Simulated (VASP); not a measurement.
Write the native input for VASP 6.6.1 that does the following.

```yaml
Task: relaxation of cell and atoms
Functional: revPBE
Potentials_or_basis: VASP PAW PBE potentials, release 64 (Co)
Cutoff: 600 eV
k_mesh: 15 × 15 × 10
Occupations: fermi-dirac, width 0.1 eV
Spin: no spin polarisation
Dipole_correction: no
Further_INCAR_settings: ALGO = Normal; EDIFF = 1e-07; ISYM = 0; IBRION = 2; EDIFFG = -0.01; NSW = 80; ISIF = 3
```

The structure of Co lies in POSCAR:

```
Co
1.0
   -2.1999784191      2.1999784191      1.2011882168
    2.1999784191     -2.1999784191      1.2011882168
    2.1999784191      2.1999784191     -1.2011882168
Co
2
Direct
    0.0000000000      0.0000000000      0.0000000000
    0.7500000000      0.2500000000      0.5000000000
```

The input as run:

INCAR

```
ALGO = Normal
EDIFF = 1E-7
EDIFFG = -0.01
ENCUT = 600
GGA = RE
IBRION = 2
ISIF = 3
ISMEAR = -1
ISYM = 0
LASPH = True
LCHARG = False
LREAL = False
LWAVE = False
NELM = 100
NSW = 80
PREC = Accurate
SIGMA = 0.1
```

KPOINTS

```
k-points
0
Gamma
  15 15 10
```

Potentials or basis: VASP PAW PBE potentials, release 64 (Co).

Launch:

```console
$ cat potpaw_PBE.64/Co/POTCAR > POTCAR
$ mpirun -np 1 vasp_std > vasp.out
```

Results of the run:

```json
{
 "Relaxed volume": "11.52 Å³/atom",
 "Relaxed cell": "a = 3.298 Å, b = 3.298 Å, c = 3.298 Å, α = 97.99°, β = 97.99°, γ = 136.21°",
 "Space group after relaxing (to 0.1 Å)": "I4_1/amd (No. 141)",
 "Energy gained by relaxing": "10.8 meV/atom",
 "Ionic steps": "5",
 "Pressure after relaxing": "0.0 GPa",
 "Band gap on the k mesh": "zero (bands 9 and 10 overlap by 1.17 eV)"
}
```

Caveat: the PAW data sets were made with another functional, which shifts forces and pressure a little; the run has no spin polarisation.

Wall time 36 min on 1 thread of Oxide Virtual Turin-like Processor (shared host), peak memory 0.46 GiB.
